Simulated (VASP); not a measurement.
Wanted: the native input for a VASP 6.6.1 run.

* Task: single point
* Functional: PBEsol
* Dispersion: D3(BJ)
* Potentials or basis: VASP PAW PBE potentials, release 64 (Na_pv)
* Cutoff: 500 eV
* k mesh: 22 × 22 × 22
* Occupations: gaussian, width 0.1 eV
* Spin: no spin polarisation
* Dipole correction: no
* Further INCAR settings: ALGO = Normal; EDIFF = 1e-06; NBANDS = 10

The structure of Na lies in POSCAR:

```
Na
1.0
   -1.3419719143      1.3419719143      1.3419719143
    1.3419719143     -1.3419719143      1.3419719143
    1.3419719143      1.3419719143     -1.3419719143
Na
1
Direct
    0.0000000000      0.0000000000      0.0000000000
```

One way to write it, as run:

INCAR

```
SYSTEM = Na
PREC = Accurate
ENCUT = 500
EDIFF = 1E-6
ISMEAR = 0
SIGMA = 0.1
LREAL = .FALSE.
LASPH = .TRUE.
NELM = 120
ALGO = Normal
ISIF = 2
LWAVE = .FALSE.
LCHARG = .FALSE.
GGA = PS
IVDW = 12
NBANDS = 10
GGA_COMPAT = .FALSE.
```

KPOINTS

```
Automatic mesh
0
G
  22 22 22
  0 0 0
```

Potentials or basis: VASP PAW PBE potentials, release 64 (Na_pv).

Launch:

```sh
$ cat potpaw_PBE.64/Na_pv/POTCAR > POTCAR
$ mpirun -np 1 vasp_std > vasp.out
```

It gave:

```yaml
Pressure: 120.9 GPa
Band_gap_on_the_k_mesh: zero (an odd number of electrons rules out a gap without spin polarisation)
Dispersion_energy_per_atom: -0.611 eV
```

Caveat: the cell stands under pressure; the PAW data sets were made with another functional, which shifts forces and pressure a little.

It took 14 s on 1 thread of Intel(R) Xeon(R) Processor (Emerald Rapids) (shared host), peak memory 0.14 GiB.
